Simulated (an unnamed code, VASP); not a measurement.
One calculation of C, two programs

```
C
1.0
     0.02843    1.77861    1.77861
     1.77861    0.02843    1.77861
     1.77861    1.77861    0.02843
C
2
Direct
  0.00023 0.00023 0.00023
  0.24977 0.24977 0.24977
```

Change from the starting cell: strained cell.

Alike in both runs: functional PBEsol; k mesh 9 × 9 × 9; occupations gaussian, width 0.02 eV; no spin polarisation.

The unnamed code relaxed the structure, and its values are those at the end. VASP's run is a single point on that final structure, the one shown.

|  | VASP | unnamed code |
| --- | --- | --- |
| version | VASP 6.6.1 | unnamed code |
| potentials or method | VASP PAW PBE potentials, release 64 (C) | scalar-relativistic, plane waves, PAW |
| plane-wave cutoff (eV) | 600 | 600 |
| valence electrons in the cell | 8 | 8 |

The unnamed code gave:

* gap on the k mesh at the Fermi level (eV): 4.06
* least direct gap on the mesh (eV): 5.10
* pressure (GPa): 10.3
* rms of the force components (eV/Å): 0.000

Question: What did VASP give for the same quantities?

Answer: gap on the k mesh at the Fermi level (eV): 4.06; least direct gap on the mesh (eV): 5.10; pressure (GPa): 10.8; rms of the force components (eV/Å): 0.005.

VASP's potentials were made for PBE, not for PBEsol, and the unnamed code warns of the same on its side. With one functional, cell and mesh, what is left measures potentials, basis and numerics. The unnamed code's warnings: stress scf threshold loose.

How long it took:

- unnamed code: 0.65 s of wall time on 4 threads of an Intel Xeon 6975P-C (Granite Rapids), started by `dft run input.yaml --threads 4 --pin off --max-ram 10240MiB --backend cpu --events-out ev --progress --plain --runs-dir out`.

Each time is that of a single run on a shared host, so it is rough. The unnamed code's time covers its whole relaxation, of 3 steps. The unnamed code was a development build.
